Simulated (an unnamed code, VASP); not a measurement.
**HfW: VASP beside the unnamed code**

```xyz
2
Lattice="0.0000 3.0733 3.0733 3.0733 0.0000 3.0733 3.0733 3.0733 0.0000" Properties=species:S:1:pos:R:3 pbc="T T T"
Hf    4.6099    4.6099    4.6099
W     0.0000    0.0000    0.0000
```

Alike in both runs: functional PBE; k mesh 6 × 6 × 6; occupations gaussian, width 0.1 eV; no spin polarisation.

The unnamed code relaxed the structure, and its values are those at the end. VASP's run is a single point on that final structure, the one shown.

|  | VASP | unnamed code |
| --- | --- | --- |
| version | VASP 6.6.1 | unnamed code |
| potentials or method | VASP PAW PBE potentials, release 64 (Hf_pv, W_sv) | scalar-relativistic, plane waves, PAW |
| plane-wave cutoff (eV) | 520 | 420 |
| valence electrons in the cell | 24 | 40 |

VASP gave:

* gap on the k mesh at the Fermi level (eV): none
* pressure (GPa): -0.3

**Question.** What did the unnamed code give for the same quantities?

**Answer.** gap on the k mesh at the Fermi level (eV): none; pressure (GPa): 0.0.

A gap of «none» marks a metal or a gap that the smearing closes. The functional is the same, so the differences come from potentials, cutoffs and numerics. VASP's potentials hold 24 valence electrons a cell and the unnamed code's 40, so a difference there can come from the potentials and not from the codes.

Spin-orbit coupling is off throughout.

How long it took:

- unnamed code: 8.1 s of wall time on 1 thread of an Arm Neoverse V1, started by `dft run input.yaml --threads 1 --pin off --max-ram 2048MiB --backend cpu --events-out ev --progress --plain --runs-dir out`.

Each run was timed once on a shared host, so it is rough. The unnamed code's time covers its whole relaxation, of 3 steps. The unnamed code was a development build. These times show the scale of the cost.
